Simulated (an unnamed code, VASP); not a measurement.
## One calculation of TiAl3, two programs

```
Ti Al
1.0
     3.94834    0.00000    0.00000
     0.00000    3.94834    0.00000
     0.00000    0.00000    3.94834
Ti Al
1 3
Direct
  0.00000 0.00000 0.00000
  0.38919 0.50000 0.00000
  0.38919 0.00000 0.50000
  0.88919 0.50000 0.50000
```

Change from the starting cell: all Al atoms moved +0.438 Å, as atom 2 towards its neighbour atom 2 (Al) at 3.948 Å.

Alike in both runs: task single point; functional PBEsol; k mesh 12 × 12 × 12; occupations gaussian, width 0.15 eV; no spin polarisation.

|  | VASP | unnamed code |
| --- | --- | --- |
| version | VASP 6.6.1 | unnamed code |
| potentials or method | VASP PAW PBE potentials, release 64 (Ti_sv, Al) | scalar-relativistic, plane waves, PAW |
| plane-wave cutoff (eV) | 520 | 420 |
| valence electrons in the cell | 21 | 21 |

```tsv
	VASP	unnamed code	unnamed code less VASP
gap on the k mesh at the Fermi level (eV)	none	none	-
pressure (GPa)	6.3	6.2	-0.08
traceless stress, the component that is largest in VASP (GPa)	1.11	1.12	+0.011
rms of the force components (eV/Å)	1.445	1.440	-0.0042
```

VASP's potentials were made for PBE, not for PBEsol. Atom by atom the forces differ by 0.004 eV/Å (rms over components). A gap of «none» marks a metal or a gap that the smearing closes. The functional is the same, so the differences come from potentials, cutoffs and numerics.

Run times:

- unnamed code: 7.4 s of wall time on 1 thread of an Intel Xeon 6975P-C (Granite Rapids), started by `dft run input.yaml --threads 1 --pin off --max-ram 2560MiB --backend cpu --events-out ev --progress --plain --runs-dir out`.

Each run was timed once on a host shared with other jobs, which can slow it. A time includes anything else that the run computed. The unnamed code was a development build. These times show the scale of the cost.
